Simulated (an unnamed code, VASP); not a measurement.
## MgC2: VASP beside the unnamed code

```xyz
3
Lattice="3.0864 0.0000 0.0000 -1.5432 2.6729 0.0000 0.0000 0.0000 5.5853" Properties=species:S:1:pos:R:3 pbc="T T T"
Mg    0.0000    0.0000    2.7926
C     0.0000    0.0000    0.9245
C     0.0000    0.0000    4.6607
```

Alike in both runs: task relaxation of cell and atoms; functional PBE; k mesh 6 × 6 × 4; occupations gaussian, width 0.1 eV; no spin polarisation.

|  | VASP | unnamed code |
| --- | --- | --- |
| version | VASP 6.6.1 | unnamed code |
| potentials or method | VASP PAW PBE potentials, release 64 (Mg, C), cutoff 600 eV | scalar-relativistic, plane waves, PAW |
| valence electrons in the cell | 10 | 18 |

The unnamed code gave:

* gap on the k mesh at the Fermi level, each at its own relaxed structure (eV): 3.48
* relaxed volume (Å³/atom): 46.37
* relaxed cell length with the largest relative difference (Å): 5.520

Problem. Which values does VASP return?

Solution. gap on the k mesh at the Fermi level, each at its own relaxed structure (eV): 2.04; relaxed volume (Å³/atom): 27.60; relaxed cell length with the largest relative difference (Å): 4.270.

One of these differences is far larger than is usual between the two programs; its cause wasn't traced. VASP's potentials hold 10 valence electrons a cell and the unnamed code's 18, so a difference there can come from the potentials and not from the codes.

Noted on VASP's run: the volume moved by over 15 %.

Cost of the runs:

|  | VASP | unnamed code |
| --- | --- | --- |
| wall time | not given | 39 s |
| run on | 1 core | 1 thread |
| processor | Intel Xeon 6975P-C | Arm Neoverse V1 |
| launch command | `mpirun -np 1 vasp_std > vasp.out` | `dft run input.yaml --threads 1 --pin off --max-ram 2048MiB --backend cpu --events-out ev --progress --plain --runs-dir out` |

Each time is that of a single run on a shared host, so it is rough. The unnamed code's time covers its whole relaxation, of 27 steps. The unnamed code was a development build. These times show the scale of the cost.
